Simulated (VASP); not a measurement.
# Ag in VASP: notebook

Runs on Ag. Level: PBEsol. Tasks: single point.

Everything below comes from runs of VASP 6.6.1. Logs are shortened: lines on timing, memory, paths and dates and some standing lists are left out, and cuts for length are marked.

## 1. The cell of the first run

The structure is cubic, space group Im-3m (No. 229). The conventional cell has a = 3.225 Å, b = 3.225 Å, c = 3.225 Å, α = 90.00°, β = 90.00°, γ = 90.00°. Ag (site symmetry m-3m) has 14 Ag at 2.79 to 3.23 Å within 3.7 Å.

This isn't the form of Ag at room conditions, which is fcc.

## 2. Single point, PBEsol

The input, INCAR:

```
SYSTEM = Ag
ALGO = Normal ; EDIFF = 1E-6
ENCUT = 520 ; GGA = PS
ISIF = 2 ; ISMEAR = 0
LASPH = .TRUE. ; LCHARG = .FALSE.
LREAL = .FALSE. ; LWAVE = .FALSE.
NBANDS = 18 ; NELM = 80
PREC = Accurate ; SIGMA = 0.1
```

The input, KPOINTS:

```
k-points
0
G
  16 16 16
  0 0 0
```

The input, POSCAR:

```
Ag
1.0
    3.2251146552      0.0000000000      0.0000000000
    0.0000000000      3.2251146552      0.0000000000
    0.0000000000      0.0000000000      3.2251146552
Ag
2
Direct
    0.0000000000      0.0000000000      0.0000000000
    0.5000000000      0.5000000000      0.5000000000
```

Potentials or basis: VASP PAW PBE potentials, release 64 (Ag).

Run with:

```console
> cat potpaw_PBE.64/Ag/POTCAR > POTCAR
> mpirun -np 1 vasp_std > vasp.out
```

OUTCAR:

```text
SYSTEM = Ag
   EDIFF = 1E-6
   ENCUT = 520
   GGA = PS
   ISIF = 2
   ISMEAR = 0
   LASPH = .TRUE.
   LREAL = .FALSE.
   NELM = 80
   PREC = Accurate

 ion  position               nearest neighbor table
   1  0.000  0.000  0.000-   2 2.79   2 2.79   2 2.79   2 2.79   2 2.79   2 2.79   2 2.79   2 2.79

   2  0.500  0.500  0.500-   1 2.79   1 2.79   1 2.79   1 2.79   1 2.79   1 2.79   1 2.79   1 2.79

  LATTYP: Found a simple cubic cell.
 ALAT       =     3.2251146552

  Lattice vectors:

 A1 = (   3.2251146552,   0.0000000000,   0.0000000000)
 A2 = (   0.0000000000,   3.2251146552,   0.0000000000)
 A3 = (   0.0000000000,   0.0000000000,   3.2251146552)

Analysis of symmetry for initial positions (statically):
=====================================================================
 Subroutine PRICEL returns following result:

  LATTYP: Found a body centered cubic cell.
 ALAT       =     3.2251146552

  Lattice vectors:

 A1 = (   1.6125573276,   1.6125573276,  -1.6125573276)
 A2 = (  -1.6125573276,   1.6125573276,   1.6125573276)
 A3 = (   1.6125573276,  -1.6125573276,   1.6125573276)

   2 primitive cells build up your supercell.

 Routine SETGRP: Setting up the symmetry group for a
 simple cubic supercell.

 Subroutine GETGRP returns: Found 48 space group operations
 (whereof 48 operations were pure point group operations)
 out of a pool of 48 trial point group operations.

The static configuration has the point symmetry O_h .

Analysis of symmetry for dynamics (positions and initial velocities):
=====================================================================
 Subroutine PRICEL returns following result:

  LATTYP: Found a body centered cubic cell.
 ALAT       =     3.2251146552

  Lattice vectors:

 A1 = (   1.6125573276,   1.6125573276,  -1.6125573276)
 A2 = (  -1.6125573276,   1.6125573276,   1.6125573276)
 A3 = (   1.6125573276,  -1.6125573276,   1.6125573276)

   2 primitive cells build up your supercell.

 Routine SETGRP: Setting up the symmetry group for a
 simple cubic supercell.

 Subroutine GETGRP returns: Found 48 space group operations
 (whereof 48 operations were pure point group operations)
 out of a pool of 48 trial point group operations.

The dynamic configuration has the point symmetry O_h .

[... 90 lines left out ...]
   ISPIN  =      1    spin polarized calculation?
   LNONCOLLINEAR =      F non collinear calculations
   LSORBIT =      F    spin-orbit coupling
   LASPH  =      T    aspherical Exc in radial PAW
   ENCUT  =  520.0 eV  38.22 Ry    6.18 a.u.   6.00  6.00  6.00*2*pi/ulx,y,z
   NELM   =     80;   NELMIN=  2; NELMDL= -5     # of ELM steps
   EDIFF  = 0.1E-05   stopping-criterion for ELM
   LREAL  =      F    real-space projection
   EDIFFG = 0.1E-04   stopping-criterion for IOM
   NSW    =      0    number of steps for IOM
   IBRION =     -1    ionic relax: 0-MD 1-quasi-New 2-CG
   NFREE  =      0    steps in history (QN), initial steepest desc. (CG)
   ISIF   =      2    stress and relaxation
   ISYM   =      2    0-nonsym 1-usesym 2-fastsym
   POTIM  = 0.5000    time-step for ionic-motion
   TEBEG  =    0.0;   TEEND  =   0.0 temperature during run
   PSTRESS=    0.0 pullay stress
   NELECT =      22.0000    total number of electrons
   NUPDOWN=      -1.0000    fix difference up-down
   EMIN   =  10.00;   EMAX   =-10.00  energy-range for DOS
   EFERMI =   0.00;   METHOD = LEGACY
   ISMEAR =     0;   SIGMA  =   0.10  broadening in eV -4-tet -1-fermi 0-gaus
   EFERMI_NEDOS =   21; number of points for ismear=-14 and -15
   IALGO  =     38    algorithm
   IMIX   =      4    mixing-type and parameters
     AMIX     =   0.40;   BMIX     =  1.00
     AMIX_MAG =   1.60;   BMIX_MAG =  1.00
  volume/ion in A,a.u.               =      16.77       113.19
  Fermi-wavevector in a.u.,A,eV,Ry     =   1.422342  2.687836 27.525341  2.023056
  Thomas-Fermi vector in A             =   2.543056
   LORBIT       =      0    0 simple, 1 ext, 2 COOP (PROOUT), +10 PAW based schemes
   GGA     = PS    functional components
   LHFCALC =     F    Hartree Fock is set to
   AEXX    =    0.0000 exact exchange contribution
   IVDW    =     0    specifies the selected vdW correction
   LEPSILON=     F    determine dielectric tensor
   LRPA    =     F    only Hartree local field effects (RPA)
 non-spin polarized calculation
 Gauss-broadening in eV      SIGMA  =   0.10
  energy-cutoff  :      520.00
  volume of cell :       33.55
 maximum number of plane-waves:       925
 NGX is ok and might be reduce to    24

 number of electron      21.9999976 magnetization

 Free energy of the ion-electron system (eV)
  ---------------------------------------------------
  ext. energy  EPLUGINS =         0.00000000
  ---------------------------------------------------
  free energy    TOTEN  =        -6.54702000 eV

  energy without entropy =       -6.54368865  energy(sigma->0) =       -6.54535432

 E-fermi :   8.4622     XC(G=0): -12.5102

 val. band max:        8.4610891387   @ k =   0.4375   0.3125   0.2500
 cond. band min:       8.5443274794   @ k =   0.5000   0.5000   0.0625
 fundamental gap:      0.0832383407
 Fermi energy:         8.4621773274

 k-point     1 :       0.0000    0.0000    0.0000
  band No.  band energies     occupation
      1       0.5168      2.00000
      2       2.0108      2.00000
      3       2.0108      2.00000
      4       3.5119      2.00000
      5       3.5119      2.00000
      6       3.5119      2.00000
[... 481 lines left out ...]
      5       3.6189      2.00000
      6       3.6189      2.00000
[... 10 lines left out ...]
     17      22.6597      0.00000
     18      22.6597      0.00000

 [... further k-points ...]

------------------------ aborting loop because EDIFF is reached ----------------------------------------

  FORCE on cell =-STRESS in cart. coord.  units (eV):
  Direction    XX          YY          ZZ          XY          YZ          ZX
  --------------------------------------------------------------------------------------
  -------------------------------------------------------------------------------------
  Total       -0.0515985     -0.0515985     -0.0515985     -0.0000000      0.0000000     -0.0000000
  in kB       -2.4644046     -2.4644046     -2.4644046     -0.0000000      0.0000000     -0.0000000
  external PRESSURE =      -2.4644046 kB  Pullay stress =       0.0000000 kB

 VOLUME and BASIS-vectors are now :
 -----------------------------------------------------------------------------
  energy-cutoff  :      520.00
  volume of cell :       33.55
      direct lattice vectors                 reciprocal lattice vectors
     3.225114655  0.000000000  0.000000000     0.310066496  0.000000000  0.000000000
     0.000000000  3.225114655  0.000000000     0.000000000  0.310066496  0.000000000
     0.000000000  0.000000000  3.225114655     0.000000000  0.000000000  0.310066496

 POSITION                                       TOTAL-FORCE (eV/Angst)
 -----------------------------------------------------------------------------------
      0.00000      0.00000      0.00000        -0.000000     -0.000000     -0.000000
      1.61256      1.61256      1.61256         0.000000      0.000000      0.000000
 -----------------------------------------------------------------------------------
    total drift:                                0.000000      0.000000     -0.000000

  FREE ENERGIE OF THE ION-ELECTRON SYSTEM (eV)
  ---------------------------------------------------
  free  energy   TOTEN  =        -6.5470199955 eV

  energy  without entropy=       -6.5436886506  energy(sigma->0) =       -6.54535432
```

OSZICAR:

```text
N       E                     dE             d eps       ncg     rms          rms(c)
DAV:   1     0.125175434836E+03    0.12518E+03   -0.11480E+04  6020   0.120E+03
DAV:   2    -0.516561629407E+01   -0.13034E+03   -0.12418E+03  6164   0.268E+02
DAV:   3    -0.725040127038E+01   -0.20848E+01   -0.20779E+01  6712   0.384E+01
DAV:   4    -0.725770958222E+01   -0.73083E-02   -0.73078E-02  6316   0.225E+00
DAV:   5    -0.725777706146E+01   -0.67479E-04   -0.67479E-04  6374   0.224E-01    0.815E+00
DAV:   6    -0.657586721835E+01    0.68191E+00   -0.17238E+00  6038   0.139E+01    0.490E+00
DAV:   7    -0.655527232522E+01    0.20595E-01   -0.18596E-02  6260   0.127E+00    0.278E+00
DAV:   8    -0.654700111800E+01    0.82712E-02   -0.11700E-03  6246   0.290E-01    0.148E-01
DAV:   9    -0.654701473241E+01   -0.13614E-04   -0.21532E-05  6462   0.357E-02    0.250E-02
DAV:  10    -0.654702040282E+01   -0.56704E-05   -0.38330E-06  6318   0.186E-02    0.691E-03
DAV:  11    -0.654701999547E+01    0.40735E-06   -0.76004E-08  3226   0.237E-03
   1 F= -.65470200E+01 E0= -.65453543E+01  d E =-.333134E-02
```

stdout:

```text
POSCAR found type information on POSCAR Ag
 POSCAR found :  1 types and       2 ions
 scaLAPACK will be used
 -----------------------------------------------------------------------------
|                                                                             |
|                                                                             |
|     You enforced a specific xc type in the INCAR file but a different       |
|     I HOPE YOU KNOW WHAT YOU ARE DOING!                                     |
|                                                                             |
 -----------------------------------------------------------------------------

 LDA part: xc-table for (Slater+PW92), standard interpolation
 POSCAR, INCAR and KPOINTS ok, starting setup
 FFT: planning ... GRIDC
 FFT: planning ... GRID_SOFT
 FFT: planning ... GRID
 WAVECAR not read
 entering main loop
```

Wall time 73 s (1 thread of Intel Xeon 8259CL, shared host); peak memory 0.2 GiB.

Results:

```
Free energy            : -6.5470 eV
Pressure               : -0.2 GPa
Band gap on the k mesh : zero (bands 11 and 12 overlap by 7.69 eV)
```

Levels at points of the mesh, in eV from the Fermi level:
```tsv
k point	band 8	band 9	band 10	band 11	band 12	band 13	band 14	band 15
(0.00, 0.00, 0.00)	-3.56	-2.77	-2.77	-2.77	6.90	6.90	6.90	13.06
(0.50, 0.00, 0.00)	-4.45	-3.91	-3.91	-1.90	-1.90	13.27	13.27	13.27
(0.50, 0.50, 0.00)	-3.43	-2.51	-2.51	-0.17	-0.17	4.25	4.25	13.37
(0.50, 0.50, 0.50)	-3.40	-3.40	-3.40	5.79	5.79	6.46	6.46	6.46
```

Caveat: the PAW data sets were made with another functional, which shifts forces and pressure a little.

## 3. Single point, PBEsol (shear of c along a, cell held: +1.5 %)

The input, INCAR:

```
ALGO = Fast
EDIFF = 1E-6
ENCUT = 520
GGA = PS
ISIF = 2
ISMEAR = 0
LASPH = T
LCHARG = F
LREAL = F
LWAVE = F
NBANDS = 18
NELM = 60
PREC = Accurate
SIGMA = 0.1
```

The input, KPOINTS:

```
k-points
0
Gamma
  16 16 16
```

POSCAR: that of step 2 with these lines changed.

```diff
@@ -4,3 +4,3 @@
     0.0000000000      3.2251146552      0.0000000000
-    0.0000000000      0.0000000000      3.2251146552
+    0.0483767198      0.0000000000      3.2251146552
 Ag
```

Potentials or basis: VASP PAW PBE potentials, release 64 (Ag).

Run with:

```console
> cat potpaw_PBE.64/Ag/POTCAR > POTCAR
> mpirun -np 1 vasp_std > vasp.out
```

Run time: 9.1 min. Hardware: 1 thread of Intel Xeon 8259CL, shared host; peak memory 0.62 GiB.

The run converged. Its results:

```
Free energy            : -6.5456 eV
Pressure               : -0.3 GPa
Band gap on the k mesh : zero (bands 11 and 12 overlap by 7.66 eV)
```

Stress tensor (GPa, compression positive):
```
-0.32  0.00 -0.89
 0.00 -0.25  0.00
-0.89  0.00 -0.30
```

Levels at points of the mesh, in eV from the Fermi level:
```tsv
k point	band 9	band 10	band 11	band 12	band 13	band 14
(0.00, 0.00, 0.00)	-2.83	-2.78	-2.72	6.88	6.90	6.92
(0.50, 0.00, 0.00)	-3.92	-3.92	-1.91	-1.91	13.22	13.22
(0.00, 0.50, 0.00)	-3.92	-3.92	-1.91	-1.91	13.24	13.24
(0.50, 0.50, 0.00)	-2.52	-2.52	-0.17	-0.17	4.24	4.24
(0.00, 0.00, 0.50)	-3.92	-3.92	-1.91	-1.91	13.22	13.22
(0.50, 0.00, 0.50)	-2.55	-2.49	-0.27	-0.08	4.08	4.41
(0.00, 0.50, 0.50)	-2.52	-2.52	-0.17	-0.17	4.24	4.24
(0.50, 0.50, 0.50)	-3.41	-3.41	5.75	5.75	6.35	6.35
```

Caveat: the cell differs from its parent crystal (shear of c along a, cell held: +1.5 %); the PAW data sets were made with another functional, which shifts forces and pressure a little.

The gap in the log of VASP goes by the Fermi energy; the results here count the filled bands.